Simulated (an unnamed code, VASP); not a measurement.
**Zn3SnO: VASP beside the unnamed code**

```xyz
5
Lattice="3.9845 0.0000 0.0000 0.0000 3.9845 0.0000 0.0000 0.0000 3.9845" Properties=species:S:1:pos:R:3 pbc="T T T"
Zn    0.0000    1.9923    1.9923
Zn    1.9923    0.0000    1.9923
Zn    1.9923    1.9923    0.0000
Sn    0.0000    0.0000    0.0000
O     1.9923    1.9923    1.9923
```

Alike in both runs: task relaxation of cell and atoms; functional PBEsol; k mesh 6 × 6 × 6; occupations gaussian, width 0.1 eV; no spin polarisation.

```csv
,VASP,unnamed code
version,VASP 6.6.1,unnamed code
potentials or method,"VASP PAW PBE potentials, release 64 (Zn, Sn_d, O), cutoff 600 eV","scalar-relativistic, plane waves, PAW"
valence electrons in the cell,56,56
```

```csv
,VASP,unnamed code,unnamed code less VASP
"gap on the k mesh at the Fermi level, each at its own relaxed structure (eV)",none,none,-
relaxed volume (Å³/atom),15.54,15.49,-0.054
relaxed length of the cell vector where the two differ most in proportion (Å),4.268,4.263,-0.0049
```

VASP's potentials were made for PBE, not for PBEsol. A gap of «none» marks a metal or a gap that the smearing closes.

Noted on VASP's run: the volume moved by over 15 %.

Time and hardware:

|  | VASP | unnamed code |
| --- | --- | --- |
| wall time | not given | 8.2 s |
| run on | 1 core | 2 threads |
| processor | Intel Xeon 8259CL | Intel Xeon 6975P-C (Granite Rapids) |
| launch command | `mpirun -np 1 vasp_std > vasp.out` | `dft run input.yaml --threads 2 --pin off --max-ram 6144MiB --backend cpu --events-out ev --progress --plain --runs-dir out` |

Each run was timed once on a shared host, so it is rough. The unnamed code's time covers its whole relaxation, of 7 steps. The unnamed code was a development build. These times show the scale of the cost.
